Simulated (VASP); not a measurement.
Set up this calculation in VASP 6.6.1, as the native input.

| Item | Value |
| --- | --- |
| Task | single point |
| Functional | PBE |
| Potentials or basis | VASP PAW PBE potentials, release 64 (Ga_d, O_h) |
| Cutoff | 1340 eV |
| k mesh | 6 × 6 × 6 |
| Occupations | fermi-dirac, width 0.02 eV |
| Spin | no spin polarisation |
| Dipole correction | no |
| Further INCAR settings | ALGO = Normal; EDIFF = 1e-06; NBANDS = 55 |

The structure of Ga2O3 lies in POSCAR:

```
Ga2O3
1.0
    2.4922597440      1.4389068341      4.4358375795
   -2.4922597440      1.4389068341      4.4358375795
    0.0000000000     -2.8778136682      4.4358375795
Ga O
4 6
Direct
    0.8557868672      0.8557868672      0.8557868672
    0.3557868672      0.3557868672      0.3557868672
    0.1442131328      0.1442131328      0.1442131328
    0.6442131328      0.6442131328      0.6442131328
    0.4465234632      0.0534765368      0.7500000000
    0.0534765368      0.7500000000      0.4465234632
    0.5534765368      0.9465234632      0.2500000000
    0.2500000000      0.5534765368      0.9465234632
    0.9465234632      0.2500000000      0.5534765368
    0.7500000000      0.4465234632      0.0534765368
```

This cell differs from its parent crystal: uniaxial z strain -1.0%.

The input as run:

INCAR

```
PREC = Accurate
ENCUT = 1340
EDIFF = 1E-6
ISMEAR = -1
SIGMA = 0.02
LREAL = F
LASPH = T
NELM = 120
ALGO = Normal
ISIF = 2
LWAVE = F
LCHARG = T
GGA = PE
LELF = T
LVHAR = T
NBANDS = 55
GGA_COMPAT = F
```

KPOINTS

```
regular mesh
0
Gamma
  6 6 6
```

Potentials or basis: VASP PAW PBE potentials, release 64 (Ga_d, O_h).

Run with:

```console
$ cat potpaw_PBE.64/Ga_d/POTCAR potpaw_PBE.64/O_h/POTCAR > POTCAR
$ mpirun -np 1 vasp_std > vasp.out
```

It gave:

The pressure is 12.5 GPa, the largest force is 0.091 eV/Å and the band gap on the k mesh is 2.94 eV (least direct gap 3.22 eV).

Caveat: the cell differs from its parent crystal (uniaxial z strain -1.0%); the cell stands under pressure.

Wall time 10 min on 1 thread of Intel(R) Xeon(R) 6975P-C (Granite Rapids), on a shared host, peak memory 0.85 GiB.
